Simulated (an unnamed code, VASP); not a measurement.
WS2 in VASP and in the unnamed code

```xyz
6
Lattice="4.1939 0.0000 0.0000 0.0000 4.1939 0.0000 0.0000 0.0000 5.9526" Properties=species:S:1:pos:R:3 pbc="T T T"
W     0.0000    0.0000    0.0000
W     2.0969    2.0969    2.9763
S     0.0000    2.0969    1.3593
S     0.0000    2.0969    4.3356
S     2.0969    0.0000    1.6171
S     2.0969    0.0000    4.5934
```

Alike in both runs: functional r2SCAN; k mesh 4 × 4 × 4; occupations gaussian, width 0.1 eV; collinear spin.

The unnamed code relaxed the structure, and its values are those at the end. VASP's run is a single point on that final structure, the one shown.

```csv
,VASP,unnamed code
version,VASP 6.6.1,unnamed code
potentials or method,"VASP PAW PBE potentials, release 64 (W_sv, S)","scalar-relativistic, plane waves, PAW"
plane-wave cutoff (eV),550,500
valence electrons in the cell,52,52
```

|  | VASP | unnamed code | unnamed code less VASP |
| --- | --- | --- | --- |
| gap on the k mesh at the Fermi level (eV) | none | none | - |
| pressure (GPa) | 0.1 | -0.1 | -0.16 |
| rms of the force components (eV/Å) | 0.009 | 0.009 | -0.0003 |
| net moment per atom (μB) | 0.61 | 0.61 | -0.001 |
| size of the moment on the site where the two differ most (μB) | 1.52 | 1.22 | -0.301 |

VASP's potentials were made for PBE, not for r2SCAN. Site moments also hang on the region over which each program counts them. A gap of «none» marks a metal or a gap that the smearing closes. The functional is the same, so the differences come from potentials, cutoffs and numerics.

The k mesh is coarse, so the values compare programs but aren't converged. Neither program's run includes spin-orbit coupling.

Time and hardware:

- unnamed code: 122 s of wall time on 1 thread of an Intel Xeon 6975P-C (Granite Rapids), started by `dft run input.yaml --threads 1 --pin off --max-ram 2560MiB --backend cpu --events-out ev --progress --plain --runs-dir out`.

Each time is that of a single run on a shared host, so it is rough. The unnamed code's time covers its whole relaxation, of 7 steps. The unnamed code was a development build.
